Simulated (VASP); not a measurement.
# Sc6WO12 (R-3) in VASP: single point with PBE

Aim: the single point of Sc6WO12 with PBE.

Everything below comes from runs of VASP 6.6.1. Logs are shortened: lines on timing, memory, paths and dates and some standing lists are left out, and cuts for length are marked.

## (1) The cell of the first run

It takes space group R-3 (No. 148, trigonal). Conventional cell: a = 9.326 Å, b = 9.326 Å, c = 8.826 Å, α = 90.00°, β = 90.00°, γ = 120.00°. Sc (site symmetry 1) has 7 O at 2.05 to 2.77 Å within 2.8 Å. Within 2.6 Å of W (site symmetry -3) lie 6 O at 1.94 Å. O (site symmetry 1) has 1 W at 1.94 Å and 3 Sc at 2.20 to 2.77 Å and 9 O at 2.68 to 3.01 Å within 3.1 Å. O (site symmetry 1) has 4 Sc at 2.05 to 2.17 Å and 4 O at 2.67 to 2.69 Å within 2.7 Å.

## (2) Single point, PBE

INCAR

```
  ALGO = Normal
  EDIFF = 1E-6
  ENCUT = 520
  GGA = PE
  ISIF = 2
  ISMEAR = -1
  LASPH = T
  LCHARG = F
  LREAL = Auto
  LWAVE = F
  NBANDS = 91
  NELM = 80
  PREC = Accurate
  SIGMA = 0.02
```

KPOINTS

```
k-points
0
Gamma
  4 4 4
```

POSCAR

```
Sc6WO12
1.0
    4.6628771060      2.6921133523      2.9421179938
   -4.6628771060      2.6921133523      2.9421179938
    0.0000000000     -5.3842267047      2.9421179938
Sc W O
6 1 12
Direct
    0.1446535135      0.3297962687      0.6102447368
    0.6102447368      0.1446535135      0.3297962687
    0.3297962687      0.6102447368      0.1446535135
    0.8553464865      0.6702037313      0.3897552632
    0.3897552632      0.8553464865      0.6702037313
    0.6702037313      0.3897552632      0.8553464865
    0.0000000000      0.0000000000      0.0000000000
    0.9586461725      0.0999131945      0.3036872454
    0.3036872454      0.9586461725      0.0999131945
    0.0999131945      0.3036872454      0.9586461725
    0.0413538275      0.9000868055      0.6963127546
    0.6963127546      0.0413538275      0.9000868055
    0.9000868055      0.6963127546      0.0413538275
    0.4124200852      0.5820501191      0.8220286924
    0.8220286924      0.4124200852      0.5820501191
    0.5820501191      0.8220286924      0.4124200852
    0.5875799148      0.4179498809      0.1779713076
    0.1779713076      0.5875799148      0.4179498809
    0.4179498809      0.1779713076      0.5875799148
```

Potentials or basis: VASP PAW PBE potentials, release 64 (Sc_sv, W_sv, O).

Launch:

```console
> cat potpaw_PBE.64/Sc_sv/POTCAR potpaw_PBE.64/W_sv/POTCAR potpaw_PBE.64/O/POTCAR > POTCAR
> mpirun -np 1 vasp_std > vasp.out
```

OUTCAR:

```text
EDIFF = 1E-6
   ENCUT = 520
   GGA = PE
   ISIF = 2
   ISMEAR = -1
   LASPH = T
   LREAL = Auto
   NELM = 80
   PREC = Accurate

 ion  position               nearest neighbor table
   1  0.145  0.330  0.610-  19 2.05  15 2.11  18 2.12  14 2.17   8 2.20  10 2.22   4 3.26   5 3.28
                             6 3.28   2 3.39   3 3.39
   2  0.610  0.145  0.330-  17 2.05  16 2.11  19 2.12  15 2.17   9 2.20   8 2.22   5 3.26   4 3.28
                             6 3.28   3 3.39   1 3.39
   3  0.330  0.610  0.145-  18 2.05  14 2.11  17 2.12  16 2.17  10 2.20   9 2.22   6 3.26   4 3.28
                             5 3.28   2 3.39   1 3.39
   4  0.855  0.670  0.390-  16 2.05  18 2.11  15 2.12  17 2.17  11 2.20  13 2.22   1 3.26   2 3.28
                             3 3.28   5 3.39   6 3.39
   5  0.390  0.855  0.670-  14 2.05  19 2.11  16 2.12  18 2.17  12 2.20  11 2.22   2 3.26   1 3.28
                             3 3.28   6 3.39   4 3.39
   6  0.670  0.390  0.855-  15 2.05  17 2.11  14 2.12  19 2.17  13 2.20  12 2.22   3 3.26   1 3.28
                             2 3.28   5 3.39   4 3.39
   7  0.000  0.000  0.000-  13 1.94  10 1.94  12 1.94   9 1.94  11 1.94   8 1.94
   8  0.959  0.100  0.304-   7 1.94   1 2.20   2 2.22
   9  0.304  0.959  0.100-   7 1.94   2 2.20   3 2.22
  10  0.100  0.304  0.959-   7 1.94   3 2.20   1 2.22
  11  0.041  0.900  0.696-   7 1.94   4 2.20   5 2.22
  12  0.696  0.041  0.900-   7 1.94   5 2.20   6 2.22
  13  0.900  0.696  0.041-   7 1.94   6 2.20   4 2.22
  14  0.412  0.582  0.822-   5 2.05   3 2.11   6 2.12   1 2.17
  15  0.822  0.412  0.582-   6 2.05   1 2.11   4 2.12   2 2.17
  16  0.582  0.822  0.412-   4 2.05   2 2.11   5 2.12   3 2.17
  17  0.588  0.418  0.178-   2 2.05   6 2.11   3 2.12   4 2.17
  18  0.178  0.588  0.418-   3 2.05   4 2.11   1 2.12   5 2.17
  19  0.418  0.178  0.588-   1 2.05   5 2.11   2 2.12   6 2.17

  LATTYP: Found a trigonal (rhomboedric) cell.
 ALAT       =     6.1356300000
 COS(alpha) =    -0.1551000695

  Lattice vectors:

 A1 = (   4.6628771060,   2.6921133523,   2.9421179938)
 A2 = (  -4.6628771060,   2.6921133523,   2.9421179938)
 A3 = (   0.0000000000,  -5.3842267047,   2.9421179938)

Analysis of symmetry for initial positions (statically):
=====================================================================
 Subroutine PRICEL returns:
 Original cell was already a primitive cell.

 Routine SETGRP: Setting up the symmetry group for a
 trigonal (rhombohedral) supercell.

 Subroutine GETGRP returns: Found  6 space group operations
 (whereof  6 operations were pure point group operations)
 out of a pool of 12 trial point group operations.

The static configuration has the point symmetry S_6 .

Analysis of symmetry for dynamics (positions and initial velocities):
=====================================================================
 Subroutine PRICEL returns:
 Original cell was already a primitive cell.

 Routine SETGRP: Setting up the symmetry group for a
 trigonal (rhombohedral) supercell.

 Subroutine GETGRP returns: Found  6 space group operations
 (whereof  6 operations were pure point group operations)
 out of a pool of 12 trial point group operations.

The dynamic configuration has the point symmetry S_6 .

 Subroutine INISYM returns: Found  6 space group operations
 (whereof  6 operations are pure point group operations),
 and found     1 'primitive' translations

----------------------------------------------------------------------------------------

                                     Primitive cell

  volume of cell :     221.5943

  direct lattice vectors                    reciprocal lattice vectors
     4.662877106  2.692113352  2.942117994     0.107229933  0.061909231  0.113297065
    -4.662877106  2.692113352  2.942117994    -0.107229933  0.061909231  0.113297065
     0.000000000 -5.384226705  2.942117994     0.000000000 -0.123818461  0.113297065

  length of vectors
     6.135630000  6.135630000  6.135630000     0.167830975  0.167830975  0.167830975

  position of ions in fractional coordinates (direct lattice)
     0.144653514  0.329796269  0.610244737
     0.610244737  0.144653514  0.329796269
     0.329796269  0.610244737  0.144653514
     0.855346486  0.670203731  0.389755263
     0.389755263  0.855346486  0.670203731
     0.670203731  0.389755263  0.855346486
[... 11 lines left out ...]
     0.177971308  0.587579915  0.417949881
     0.417949881  0.177971308  0.587579915

  ion indices of the primitive-cell ions
   primitive index   ion index
                 1           1
                 2           2
                 3           3
                 4           4
                 5           5
                 6           6
[... 11 lines left out ...]
                18          18
                19          19

----------------------------------------------------------------------------------------

 KPOINTS: k-points

Automatic generation of k-mesh.
 Grid dimensions read from file:
 generate k-points for:    4    4    4

 Generating k-lattice:

  Cartesian coordinates                     Fractional coordinates (reciprocal lattice)
     0.026807483  0.015477308  0.028324266     0.250000000  0.000000000  0.000000000
    -0.026807483  0.015477308  0.028324266     0.000000000  0.250000000  0.000000000
     0.000000000 -0.030954615  0.028324266     0.000000000  0.000000000  0.250000000

  Length of vectors
     0.041957744  0.041957744  0.041957744

  Shift w.r.t. Gamma in fractional coordinates (k-lattice)
     0.000000000  0.000000000  0.000000000

 Subroutine IBZKPT returns following result:
 ===========================================

 Found     14 irreducible k-points:

 Following reciprocal coordinates:
            Coordinates               Weight
  0.000000  0.000000  0.000000      1.000000
  0.250000  0.000000  0.000000      6.000000
  0.500000  0.000000  0.000000      3.000000
  0.250000  0.250000  0.000000      6.000000
  0.500000  0.250000 -0.000000      6.000000
  0.500000  0.000000 -0.250000      6.000000
 -0.250000  0.250000  0.000000      6.000000
  0.500000  0.500000  0.000000      3.000000
  0.250000  0.250000  0.250000      2.000000
  0.500000  0.250000  0.250000      6.000000
 -0.250000  0.250000  0.250000      6.000000
  0.500000  0.500000  0.250000      6.000000
 -0.250000  0.500000  0.250000      6.000000
  0.500000  0.500000  0.500000      1.000000
   k-points           NKPTS =     14   k-points in BZ     NKDIM =     14   number of bands    NBANDS=     91
   number of dos      NEDOS =    301   number of ions     NIONS =     19
   total plane-waves  NPLWV = 110592
   dimension x,y,z NGX =    48 NGY =   48 NGZ =   48
   dimension x,y,z NGXF=    96 NGYF=   96 NGZF=   96
   ions per type =               6   1  12
   NGX,Y,Z   is equivalent  to a cutoff of  13.01, 13.01, 13.01 a.u.
   NGXF,Y,Z  is equivalent  to a cutoff of  26.01, 26.01, 26.01 a.u.
 SYSTEM =  unknown system
   PREC   = accura    normal or accurate (medium, high low for compatibility)
   ISTART =      0    job   : 0-new  1-cont  2-samecut
   ICHARG =      2    charge: 1-file 2-atom 10-const
   ISPIN  =      1    spin polarized calculation?
   LNONCOLLINEAR =      F non collinear calculations
   LSORBIT =      F    spin-orbit coupling
   LASPH  =      T    aspherical Exc in radial PAW
   ENCUT  =  520.0 eV  38.22 Ry    6.18 a.u.  11.41 11.41 11.41*2*pi/ulx,y,z
   NELM   =     80;   NELMIN=  2; NELMDL= -5     # of ELM steps
   EDIFF  = 0.1E-05   stopping-criterion for ELM
   LREAL  =      T    real-space projection
   EDIFFG = 0.1E-04   stopping-criterion for IOM
   NSW    =      0    number of steps for IOM
[... 5 lines left out ...]
   TEBEG  =    0.0;   TEEND  =   0.0 temperature during run
   PSTRESS=    0.0 pullay stress
   NELECT =     152.0000    total number of electrons
   NUPDOWN=      -1.0000    fix difference up-down
   EMIN   =  10.00;   EMAX   =-10.00  energy-range for DOS
   EFERMI =   0.00;   METHOD = LEGACY
   ISMEAR =    -1;   SIGMA  =   0.02  broadening in eV -4-tet -1-fermi 0-gaus
   EFERMI_NEDOS =   21; number of points for ismear=-14 and -15
   IALGO  =     38    algorithm
   IMIX   =      4    mixing-type and parameters
     AMIX     =   0.40;   BMIX     =  1.00
     AMIX_MAG =   1.60;   BMIX_MAG =  1.00
  volume/ion in A,a.u.               =      11.66        78.70
  Fermi-wavevector in a.u.,A,eV,Ry     =   1.443787  2.728362 28.361631  2.084521
  Thomas-Fermi vector in A             =   2.562155
   LORBIT       =      0    0 simple, 1 ext, 2 COOP (PROOUT), +10 PAW based schemes
   GGA     = PE    functional components
   LHFCALC =     F    Hartree Fock is set to
   AEXX    =    0.0000 exact exchange contribution
   IVDW    =     0    specifies the selected vdW correction
   LEPSILON=     F    determine dielectric tensor
   LRPA    =     F    only Hartree local field effects (RPA)
 non-spin polarized calculation
  energy-cutoff  :      520.00
  volume of cell :      221.59
 maximum number of plane-waves:      5993
 NGX is ok and might be reduce to    48
   NGX = 23   NGY = 23   NGZ = 23

 number of electron     152.0000001 magnetization

 Free energy of the ion-electron system (eV)
  ---------------------------------------------------
  ext. energy  EPLUGINS =         0.00000000
  ---------------------------------------------------
  free energy    TOTEN  =      -172.06955327 eV

  energy without entropy =     -172.06955327  energy(sigma->0) =     -172.06955327

 E-fermi :   3.5378     XC(G=0): -11.0571

 val. band max:        2.8978884711   @ k =   0.0000   0.0000   0.0000
 cond. band min:       6.0955517748   @ k =   0.5000   0.5000   0.0000
 fundamental gap:      3.1976633037
 Fermi energy:         3.5378476459

 k-point     1 :       0.0000    0.0000    0.0000
  band No.  band energies     occupation
      1     -71.5927      2.00000
      2     -44.4742      2.00000
      3     -44.4353      2.00000
      4     -44.4353      2.00000
      5     -44.4314      2.00000
      6     -44.4314      2.00000
[... 1263 lines left out ...]
     87       8.3105      0.00000
     88       8.4575      0.00000
 [bands above 88 left out]

------------------------ aborting loop because EDIFF is reached ----------------------------------------

  FORCE on cell =-STRESS in cart. coord.  units (eV):
  Direction    XX          YY          ZZ          XY          YZ          ZX
  --------------------------------------------------------------------------------------
  -------------------------------------------------------------------------------------
  Total        0.1936719      0.1936719     -0.7191355      0.0000002      0.0000000      0.0000000
  in kB        1.4002916      1.4002916     -5.1995126      0.0000015      0.0000000      0.0000000
  external PRESSURE =      -0.7996432 kB  Pullay stress =       0.0000000 kB

 VOLUME and BASIS-vectors are now :
 -----------------------------------------------------------------------------
  energy-cutoff  :      520.00
  volume of cell :      221.59
      direct lattice vectors                 reciprocal lattice vectors
     4.662877106  2.692113352  2.942117994     0.107229933  0.061909231  0.113297065
    -4.662877106  2.692113352  2.942117994    -0.107229933  0.061909231  0.113297065
     0.000000000 -5.384226705  2.942117994     0.000000000 -0.123818461  0.113297065

 POSITION                                       TOTAL-FORCE (eV/Angst)
 -----------------------------------------------------------------------------------
     -0.86330     -2.00842      3.19130         0.001547     -0.022558     -0.019699
      2.17099      0.25657      3.19130         0.018762      0.012619     -0.019699
     -1.30770      1.75185      3.19130        -0.020309      0.009939     -0.019699
      0.86330      2.00842      5.63505        -0.001547      0.022558      0.019699
     -2.17099     -0.25657      5.63505        -0.018762     -0.012619      0.019699
      1.30770     -1.75185      5.63505         0.020309     -0.009939      0.019699
[... 11 lines left out ...]
     -1.90995     -0.18939      3.48200         0.015798     -0.005936     -0.000942
      1.11899     -1.55938      3.48200        -0.002758      0.016649     -0.000942
 -----------------------------------------------------------------------------------
    total drift:                                0.000000      0.000000      0.000000

  FREE ENERGIE OF THE ION-ELECTRON SYSTEM (eV)
  ---------------------------------------------------
  free  energy   TOTEN  =      -172.0695532685 eV

  energy  without entropy=     -172.0695532685  energy(sigma->0) =     -172.06955327
```

It took 5.9 min on 1 thread of Intel Xeon Platinum 8488C (Sapphire Rapids), shared host; peak memory 0.42 GiB.

What came out:

```
Free energy            : -172.0696 eV
Pressure               : -0.1 GPa
Largest force          : 0.123 eV/Å
Band gap on the k mesh : 3.20 eV (least direct gap 3.30 eV)
```

Forces on the atoms (eV/Å):
```
Sc   0.002 -0.023 -0.020
Sc   0.019  0.013 -0.020
Sc  -0.020  0.010 -0.020
Sc  -0.002  0.023  0.020
Sc  -0.019 -0.013  0.020
Sc   0.020 -0.010  0.020
W    0.000  0.000  0.000
O   -0.025 -0.097  0.071
O    0.097  0.027  0.071
O   -0.072  0.070  0.071
O    0.025  0.097 -0.071
O   -0.097 -0.027 -0.071
O    0.072 -0.070 -0.071
O    0.013  0.011  0.001
O   -0.016  0.006  0.001
O    0.003 -0.017  0.001
O   -0.013 -0.011 -0.001
O    0.016 -0.006 -0.001
O   -0.003  0.017 -0.001
```

Stress tensor (GPa, compression positive):
```
 0.14  0.00  0.00
 0.00  0.14  0.00
 0.00  0.00 -0.52
```

Levels at points of the mesh, in eV from the valence-band top:
```csv
k point,band 72,band 73,band 74,band 75,band 76,band 77,band 78,band 79,band 80,band 81
"(0.00, 0.00, 0.00)",-0.58,-0.58,-0.26,-0.26,0.00,3.33,3.40,3.40,4.41,4.76
"(0.50, 0.00, 0.00)",-0.58,-0.44,-0.42,-0.33,-0.33,3.30,3.34,3.62,4.63,4.67
"(0.50, 0.50, 0.00)",-0.49,-0.46,-0.43,-0.23,-0.10,3.20,3.47,3.68,4.55,4.75
"(0.50, 0.50, 0.50)",-0.48,-0.48,-0.36,-0.36,-0.01,3.29,3.54,3.54,4.45,4.94
```

Caveat: spin-orbit coupling is left out, which moves the levels of the heavy elements. A k mesh can miss the band edges.
